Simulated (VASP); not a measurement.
# GaAsH in VASP: a series of runs

The runs below take GaAsH through single point, with PBE+D3(BJ).

Everything below comes from runs of VASP 6.6.1. Logs are shortened: lines on timing, memory, paths and dates and some standing lists are left out, and cuts for length are marked.

### 1 The cell of the first run

The cell holds a slab with vacuum, 3 atoms: a = 4.024 Å, b = 4.024 Å, c = 16.088 Å, α = 90.00°, β = 90.00°, γ = 120.00°.

### 2 Single point, PBE+D3(BJ), collinear spin

The input, INCAR:

```
PREC     = Accurate       # precision mode
ENCUT    = 400            # plane-wave cutoff, eV
EDIFF    = 1E-6           # SCF threshold, eV
ISMEAR   = 0              # smearing method
SIGMA    = 0.05           # smearing width, eV
LREAL    = F              # projectors in reciprocal space
LASPH    = T              # aspherical terms in the spheres
NELM     = 200            # most SCF steps
ALGO     = Normal         # electronic algorithm
ISIF     = 2              # what is computed and relaxed
LWAVE    = F              # write WAVECAR
LCHARG   = F              # write CHGCAR
ISPIN    = 2              # spin polarisation
MAGMOM   = 0 0 1          # initial moments
LORBIT   = 11             # projections on sites
LDIPOL   = T            
IDIPOL   = 3            
DIPOL    = 0.5 0.5 0.301
GGA      = PE             # functional
IVDW     = 12             # dispersion correction
NBANDS   = 20             # bands
GGA_COMPAT= F            
NELMDL   = -8
```

The input, KPOINTS:

```
Automatic mesh
0
Gamma
  9 9 1
```

The input, POSCAR:

```
GaAsH
1.0
    4.0241507464      0.0000000000      0.0000000000
   -2.0120753732      3.4850167751      0.0000000000
    0.0000000000      0.0000000000     16.0876032305
Ga As H
1 1 1
Direct
    0.3333333333      0.6666666667      0.2851638721
    0.6666666667      0.3333333333      0.2486386532
    0.3333333333      0.8888888889      0.3696634923
```

Potentials or basis: VASP PAW PBE potentials, release 64 (Ga_d, As, H).

Run with:

```bash
cat potpaw_PBE.64/Ga_d/POTCAR potpaw_PBE.64/As/POTCAR potpaw_PBE.64/H/POTCAR > POTCAR
mpirun -np 1 vasp_std > vasp.out
```

OUTCAR:

```text
PREC = Accurate
   ENCUT = 400
   EDIFF = 1E-6
   ISMEAR = 0
   LREAL = F
   LASPH = T
   NELM = 200
   ISIF = 2
   ISPIN = 2
   LORBIT = 11
   GGA = PE
   IVDW = 12
   NELMDL = -8
 IVDW          = 12

 ion  position               nearest neighbor table
   1  0.333  0.667  0.285-   3 1.63   2 2.40   2 2.40   2 2.40
   2  0.667  0.333  0.249-   1 2.40   1 2.40   1 2.40
   3  0.333  0.889  0.370-   1 1.63

  LATTYP: Found a hexagonal cell.
 ALAT       =     4.0241507464
 C/A-ratio  =     3.9977635641

  Lattice vectors:

 A1 = (   4.0241507464,   0.0000000000,   0.0000000000)
 A2 = (  -2.0120753732,   3.4850167751,   0.0000000000)
 A3 = (   0.0000000000,   0.0000000000,  16.0876032305)

Analysis of symmetry for initial positions (statically):
=====================================================================
 Subroutine PRICEL returns:
 Original cell was already a primitive cell.

 Routine SETGRP: Setting up the symmetry group for a
 hexagonal supercell.

 Subroutine GETGRP returns: Found  1 space group operations
 (whereof  1 operations were pure point group operations)
 out of a pool of 24 trial point group operations.

The static configuration has the point symmetry C_1 .

Analysis of symmetry for dynamics (positions and initial velocities):
=====================================================================
 Subroutine PRICEL returns:
 Original cell was already a primitive cell.

 Routine SETGRP: Setting up the symmetry group for a
 hexagonal supercell.

 Subroutine GETGRP returns: Found  1 space group operations
 (whereof  1 operations were pure point group operations)
 out of a pool of 24 trial point group operations.

The dynamic configuration has the point symmetry C_1 .

Analysis of structural, dynamic, and magnetic symmetry:
=====================================================================
 Subroutine PRICEL returns:
 Original cell was already a primitive cell.

 Routine SETGRP: Setting up the symmetry group for a
 hexagonal supercell.

 Subroutine GETGRP returns: Found  1 space group operations
 (whereof  1 operations were pure point group operations)
 out of a pool of 24 trial point group operations.

The overall configuration has the point symmetry C_1 .

 Subroutine INISYM returns: Found  1 space group operations
 (whereof  1 operations are pure point group operations),
 and found     1 'primitive' translations

----------------------------------------------------------------------------------------

                                     Primitive cell

  volume of cell :     225.6163

  direct lattice vectors                    reciprocal lattice vectors
     4.024150746  0.000000000  0.000000000     0.248499637  0.143471332  0.000000000
    -2.012075373  3.485016775  0.000000000     0.000000000  0.286942665  0.000000000
     0.000000000  0.000000000 16.087603231     0.000000000  0.000000000  0.062159663

  length of vectors
     4.024150746  4.024150746 16.087603231     0.286942665  0.286942665  0.062159663

  position of ions in fractional coordinates (direct lattice)
     0.333333333  0.666666667  0.285163872
     0.666666667  0.333333333  0.248638653
     0.333333333  0.888888889  0.369663492

  ion indices of the primitive-cell ions
   primitive index   ion index
                 1           1
                 2           2
                 3           3

----------------------------------------------------------------------------------------

 KPOINTS: Automatic mesh

Automatic generation of k-mesh.
 Grid dimensions read from file:
 generate k-points for:    9    9    1

 Generating k-lattice:

  Cartesian coordinates                     Fractional coordinates (reciprocal lattice)
     0.027611071  0.015941259  0.000000000     0.111111111  0.000000000  0.000000000
     0.000000000  0.031882518  0.000000000     0.000000000  0.111111111  0.000000000
     0.000000000  0.000000000  0.062159663     0.000000000  0.000000000  1.000000000

  Length of vectors
     0.031882518  0.031882518  0.062159663

  Shift w.r.t. Gamma in fractional coordinates (k-lattice)
     0.000000000  0.000000000  0.000000000

 Subroutine IBZKPT returns following result:
 ===========================================

 Found     41 irreducible k-points:

 Following reciprocal coordinates:
            Coordinates               Weight
  0.000000  0.000000  0.000000      1.000000
  0.111111  0.000000  0.000000      2.000000
  0.000000  0.111111  0.000000      2.000000
 -0.111111  0.111111  0.000000      2.000000
  0.222222  0.000000  0.000000      2.000000
  0.000000  0.222222  0.000000      2.000000
[... 16 lines left out ...]
  0.333333  0.111111  0.000000      2.000000
 -0.111111  0.444444  0.000000      2.000000
 [... further k-points ...]
   k-points           NKPTS =     41   k-points in BZ     NKDIM =     41   number of bands    NBANDS=     20
   number of dos      NEDOS =    301   number of ions     NIONS =      3
   total plane-waves  NPLWV =  84672
   dimension x,y,z NGX =    28 NGY =   28 NGZ =  108
   dimension x,y,z NGXF=    56 NGYF=   56 NGZF=  216
   ions per type =               1   1   1
   NGX,Y,Z   is equivalent  to a cutoff of  11.57, 11.57, 11.16 a.u.
   NGXF,Y,Z  is equivalent  to a cutoff of  23.13, 23.13, 22.32 a.u.
 SYSTEM =  unknown system
   PREC   = accura    normal or accurate (medium, high low for compatibility)
   ISTART =      0    job   : 0-new  1-cont  2-samecut
   ICHARG =      2    charge: 1-file 2-atom 10-const
   ISPIN  =      2    spin polarized calculation?
   LNONCOLLINEAR =      F non collinear calculations
   LSORBIT =      F    spin-orbit coupling
   LASPH  =      T    aspherical Exc in radial PAW
   ENCUT  =  400.0 eV  29.40 Ry    5.42 a.u.   6.56  6.56 26.23*2*pi/ulx,y,z
   NELM   =    200;   NELMIN=  2; NELMDL= -8     # of ELM steps
   EDIFF  = 0.1E-05   stopping-criterion for ELM
   LREAL  =      F    real-space projection
   EDIFFG = 0.1E-04   stopping-criterion for IOM
   NSW    =      0    number of steps for IOM
   IBRION =     -1    ionic relax: 0-MD 1-quasi-New 2-CG
   NFREE  =      0    steps in history (QN), initial steepest desc. (CG)
   ISIF   =      2    stress and relaxation
   ISYM   =      2    0-nonsym 1-usesym 2-fastsym
   POTIM  = 0.5000    time-step for ionic-motion
   TEBEG  =    0.0;   TEEND  =   0.0 temperature during run
   PSTRESS=    0.0 pullay stress
   NELECT =      19.0000    total number of electrons
   NUPDOWN=      -1.0000    fix difference up-down
   EMIN   =  10.00;   EMAX   =-10.00  energy-range for DOS
   EFERMI =   0.00;   METHOD = LEGACY
   ISMEAR =     0;   SIGMA  =   0.05  broadening in eV -4-tet -1-fermi 0-gaus
   EFERMI_NEDOS =   21; number of points for ismear=-14 and -15
   IALGO  =     38    algorithm
   IMIX   =      4    mixing-type and parameters
     AMIX     =   0.40;   BMIX     =  1.00
     AMIX_MAG =   1.60;   BMIX_MAG =  1.00
  volume/ion in A,a.u.               =      75.21       507.51
  Fermi-wavevector in a.u.,A,eV,Ry     =   0.717578  1.356026  7.005890  0.514918
  Thomas-Fermi vector in A             =   1.806294
   LORBIT       =     11    0 simple, 1 ext, 2 COOP (PROOUT), +10 PAW based schemes
   GGA     = PE    functional components
   LHFCALC =     F    Hartree Fock is set to
   AEXX    =    0.0000 exact exchange contribution
   IVDW    =    12    specifies the selected vdW correction
   LEPSILON=     F    determine dielectric tensor
   LRPA    =     F    only Hartree local field effects (RPA)
 spin polarized calculation
 Gauss-broadening in eV      SIGMA  =   0.05
  energy-cutoff  :      400.00
  volume of cell :      225.62
 maximum number of plane-waves:      4145
   NGX = 13   NGY = 13   NGZ = 53

 dipolmoment           0.000000      0.000000     -0.002104 electrons x Angstroem

 number of electron      19.0000010 magnetization       0.1017055

 dipolmoment           0.000000      0.000000      0.021477 electrons x Angstroem

 Free energy of the ion-electron system (eV)
  ---------------------------------------------------
  ext. energy  EPLUGINS =         0.00000000
  ---------------------------------------------------
  free energy    TOTEN  =        -9.71678611 eV

  energy without entropy =       -9.71414549  energy(sigma->0) =       -9.71546580

 E-fermi :  -2.9884     XC(G=0):  -2.8728

 val. band max:       -2.9971708732   @ k =  -0.1111   0.3333   0.0000
 cond. band min:      -2.9843770661   @ k =   0.3333  -0.0000   0.0000
 fundamental gap:      0.0127938071
 Fermi energy:        -2.9884212220

 spin component 1

 k-point     1 :       0.0000    0.0000    0.0000
  band No.  band energies     occupation
      1     -17.8504      1.00000
      2     -17.8306      1.00000
      3     -17.8007      1.00000
      4     -17.7618      1.00000
      5     -17.7044      1.00000
      6     -14.9730      1.00000
[... 12 lines left out ...]
     19       4.9933      0.00000
     20       5.9094      0.00000

 k-point     2 :       0.1111    0.0000    0.0000
  band No.  band energies     occupation
      1     -17.8592      1.00000
      2     -17.8282      1.00000
      3     -17.7920      1.00000
      4     -17.7604      1.00000
      5     -17.7061      1.00000
      6     -14.8563      1.00000
[... 12 lines left out ...]
     19       5.1562      0.00000
     20       6.2730      0.00000
[... 465 lines left out ...]
      3     -17.7631      1.00000
      4     -17.7419      1.00000
      5     -17.7149      1.00000
      6     -13.7102      1.00000
[... 12 lines left out ...]
     19       5.8695      0.00000
     20       6.1717      0.00000

 k-point    24 :      -0.1111    0.4444    0.0000
  band No.  band energies     occupation
      1     -17.9067      1.00000
      2     -17.8097      1.00000
      3     -17.7697      1.00000
      4     -17.7363      1.00000
      5     -17.7069      1.00000
      6     -13.6995      1.00000
[... 12 lines left out ...]
     19       5.9297      0.00000
     20       6.2659      0.00000

 [... further k-points ...]

 spin component 2

 k-point     1 :       0.0000    0.0000    0.0000
  band No.  band energies     occupation
      1     -17.8464      1.00000
      2     -17.8296      1.00000
      3     -17.7994      1.00000
      4     -17.7601      1.00000
      5     -17.7032      1.00000
      6     -14.9321      1.00000
[... 12 lines left out ...]
     19       5.0295      0.00000
     20       5.9250      0.00000

 k-point     2 :       0.1111    0.0000    0.0000
  band No.  band energies     occupation
      1     -17.8562      1.00000
      2     -17.8265      1.00000
      3     -17.7903      1.00000
      4     -17.7587      1.00000
      5     -17.7049      1.00000
      6     -14.8151      1.00000
[... 12 lines left out ...]
     19       5.1873      0.00000
     20       6.2951      0.00000
[... 465 lines left out ...]
      3     -17.7610      1.00000
      4     -17.7404      1.00000
      5     -17.7138      1.00000
      6     -13.6623      1.00000
[... 12 lines left out ...]
     19       5.8928      0.00000
     20       6.2053      0.00000

 k-point    24 :      -0.1111    0.4444    0.0000
  band No.  band energies     occupation
      1     -17.9041      1.00000
      2     -17.8067      1.00000
      3     -17.7684      1.00000
      4     -17.7348      1.00000
      5     -17.7057      1.00000
      6     -13.6515      1.00000
[... 12 lines left out ...]
     19       5.9345      0.00000
     20       6.3065      0.00000

 [... further k-points ...]

------------------------ aborting loop because EDIFF is reached ----------------------------------------

 vacuum level on the upper side and lower side of the slab       (xc-potential included)         0.133        -0.133

 Edisp (eV)   -0.32128

 E8    (eV) :    -0.1444

  FORCE on cell =-STRESS in cart. coord.  units (eV):
  Direction    XX          YY          ZZ          XY          YZ          ZX
  --------------------------------------------------------------------------------------
  -------------------------------------------------------------------------------------
  Total      -0.02831     1.37213     0.29598     0.49522    -0.61212     0.32643
  in kB      -0.20104     9.74395     2.10187     3.51671    -4.34685     2.31811
  external pressure =        3.88 kB  Pullay stress =        0.00 kB

 VOLUME and BASIS-vectors are now :
 -----------------------------------------------------------------------------
  energy-cutoff  :      400.00
  volume of cell :      225.62
      direct lattice vectors                 reciprocal lattice vectors
     4.024150746  0.000000000  0.000000000     0.248499637  0.143471332  0.000000000
    -2.012075373  3.485016775  0.000000000     0.000000000  0.286942665  0.000000000
     0.000000000  0.000000000 16.087603231     0.000000000  0.000000000  0.062159663

 POSITION                                       TOTAL-FORCE (eV/Angst)
 -----------------------------------------------------------------------------------
     -0.00000      2.32334      4.58760        -0.289498     -0.181220      0.693002
      2.01208      1.16167      4.00000         0.034010      0.441707     -0.691982
     -0.44713      3.09779      5.94700         0.255488     -0.260487     -0.001020
 -----------------------------------------------------------------------------------
    total drift:                                0.000059      0.000075     -0.000850

  FREE ENERGIE OF THE ION-ELECTRON SYSTEM (eV)
  ---------------------------------------------------
  free  energy   TOTEN  =       -10.0380701518 eV

  energy  without entropy=      -10.0354295258  energy(sigma->0) =      -10.03674984

 vacuum level on the upper side and lower side of the slab         1.956         1.679

 total charge

# of ion       s       p       d       tot
------------------------------------------
    1        0.876   0.881   9.996  11.752
    2        1.240   1.516   0.027   2.783
    3        0.493   0.009   0.000   0.502
--------------------------------------------------
tot          2.609   2.405  10.023  15.037

 magnetization (x)

# of ion       s       p       d       tot
------------------------------------------
    1       -0.001   0.002   0.003   0.004
    2        0.001   0.035   0.000   0.036
    3        0.009   0.000   0.000   0.010
--------------------------------------------------
tot          0.010   0.038   0.003   0.050
```

It took 13 min on 1 thread of Oxide Virtual Turin-like, shared host; peak memory 0.45 GiB.

What came out:

| Quantity | Value |
| --- | --- |
| Free energy | -10.0381 eV |
| Largest force | 0.822 eV/Å |
| Net moment | 0.10 μB per cell |
| Site moments | Ga +0.00; As +0.04; H +0.01 μB |
| Valence electrons inside the program's atomic spheres | Ga 11.75; As 2.78; H 0.50 |
| Dispersion energy per atom | -0.107 eV |

Forces in eV/Å, atoms in the order of the input:
```
Ga  -0.289 -0.181  0.693
As   0.034  0.442 -0.692
H    0.255 -0.260 -0.001
```

Levels at points of the mesh, in eV from the Fermi level:
Spin up:
```csv
k point,band 8,band 9,band 10,band 11,band 12,band 13
"(0.00, 0.00, 0.00)",-1.05,-0.79,0.04,1.15,3.91,4.38
```
Spin down:
```tsv
k point	band 6	band 7	band 8	band 9	band 10	band 11	band 12	band 13
(0.00, 0.00, 0.00)	-11.94	-4.87	-1.02	-0.77	0.12	1.20	3.93	4.39
```

### 3 Single point, PBE+D3(BJ), collinear spin

The input, INCAR:

```
PREC = Accurate ; ENCUT = 400
EDIFF = 1E-6 ; ISMEAR = 0
SIGMA = 0.05 ; LREAL = False
LASPH = True ; NELM = 200
ALGO = Normal ; ISIF = 2
LWAVE = False ; LCHARG = True
ISPIN = 2 ; MAGMOM = 0 0 1
LORBIT = 11 ; LDIPOL = True
IDIPOL = 3 ; DIPOL = 0.5 0.5 0.290
GGA = PE ; IVDW = 12
LELF = True ; LVHAR = True
LVACPOTAV = True ; NBANDS = 20
GGA_COMPAT = False ; NELMDL = -8
```

KPOINTS is that of step 2.

POSCAR: that of step 2 with these lines changed.

```diff
@@ -10,2 +10,2 @@
     0.6666666667      0.3333333333      0.2486386532
-    0.3333333333      0.8888888889      0.3696634923
+    0.3333333333      1.1111111111      0.3369578566
```

Potentials or basis: VASP PAW PBE potentials, release 64 (Ga_d, As, H).

Run with:

```bash
cat potpaw_PBE.64/Ga_d/POTCAR potpaw_PBE.64/As/POTCAR potpaw_PBE.64/H/POTCAR > POTCAR
mpirun -np 1 vasp_std > vasp.out
```

Run time: 8.8 min. Hardware: 1 thread of Oxide Virtual Turin-like, shared host; peak memory 0.44 GiB.

It converged, with:

* Free energy: -9.4001 eV
* Largest force: 0.779 eV/Å
* Net moment: 0.00 μB per cell
* Valence electrons inside the program's atomic spheres: Ga 11.68; As 2.78; H 0.48
* Dispersion energy per atom: -0.109 eV

Forces in eV/Å, atoms in the order of the input:
```
Ga  -0.493  0.152  0.584
As  -0.124  0.036 -0.599
H    0.617 -0.187  0.015
```

Levels at points of the mesh, in eV from the Fermi level:
Spin up:
```tsv
k point	band 7	band 8	band 9	band 10	band 11	band 12
(0.00, 0.00, 0.00)	-5.83	-2.44	-2.03	-0.76	0.68	2.23
```
Spin down:
```
           k point  band 7  band 8  band 9  band 10  band 11  band 12
(0.00, 0.00, 0.00)   -5.83   -2.44   -2.03    -0.75     0.68     2.23
```
